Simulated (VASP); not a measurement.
A run of VASP 6.6.1 is set up as follows.

Contents of INCAR:

```
  ALGO = Normal
  EDIFF = 1E-6
  ENCUT = 520
  GGA = PE
  GGA_COMPAT = False
  ISIF = 2
  ISMEAR = -1
  ISPIN = 2
  LASPH = True
  LCHARG = False
  LMAXMIX = 4
  LORBIT = 11
  LREAL = False
  LWAVE = False
  MAGMOM = 0 0.01 0.03 0.02 0.03 0.01 0.04 0 0.01 -0.01 0.01 0.01 0 0 0 0.01 0 0 0 0.01 0.01 0 -0.01
  NBANDS = 102
  NELM = 200
  NUPDOWN = 1.0
  PREC = Accurate
  SIGMA = 0.01
```

Contents of KPOINTS:

```
k-points
0
Gamma
  1 1 1
```

File POSCAR:

```
Hf7AlO15
1.0
    0.0000000000      5.0697034800      5.1017273300
    5.2943205200      0.0000000000      5.1017273300
    5.2943205200      5.0697034800      0.0000000000
Hf Al O
7 1 15
Direct
    0.2394474188      0.0057799167      0.0264391375
    0.2454415712      0.4875366454      0.9967575091
    0.7620904486      0.9745201986      0.4859217922
    0.2251235604      0.0221136827      0.5045110257
    0.7203895253      0.5165776021      0.0017580351
    0.2486026134      0.4925800794      0.4759421287
    0.7536804386      1.0156048281      0.9549759028
    0.6867507288      0.5004918673      0.5930769822
    0.0279472254      0.3456042949      0.0467161157
    0.5469872398      0.8186078909      0.5293478993
    0.4033991564      0.4697794186      0.6649998183
    0.9025925052      0.9804961780      0.1534893783
    0.1815481354      0.3507749043      0.3329553282
    0.6425623458      0.8652516753      0.8501263351
    0.3437531807      0.6617617494      0.1180359573
    0.8431616155      0.1934678745      0.6115806646
    0.1097535973      0.8636522080      0.4190937033
    0.6049230238      0.3730467260      0.9147321258
    0.4104666811      0.0637946511      0.1393439757
    0.8969791452      0.5623971637      0.6403630348
    0.2384587485      0.1474775967      0.7104914256
    0.0760575115      0.8026948620      0.8393804463
    0.5940741594      0.2957385857      0.3368710169
```

Potentials or basis: VASP PAW PBE potentials, release 64 (Hf_pv, Al, O).

Launch:

```sh
$ cat potpaw_PBE.64/Hf_pv/POTCAR potpaw_PBE.64/Al/POTCAR potpaw_PBE.64/O/POTCAR > POTCAR
$ mpirun -np 1 vasp_gam > vasp.out
```

(1) Estimate the largest force.

(2) Predict the pressure.

## Answers

(1) 0.143 eV/Å.

(2) -2.3 GPa.

Caveat: the k points lie up to 1.06 Å⁻¹ apart, too coarse for converged energies, forces and pressures; the total moment is fixed, so each spin has its own Fermi level and the state may be an excited one.

Time and hardware: the PBE single point behind this (23 atoms in its input) took 60 s on one MPI rank of Intel Xeon 8481C. The host was shared with other jobs, which can slow a run.
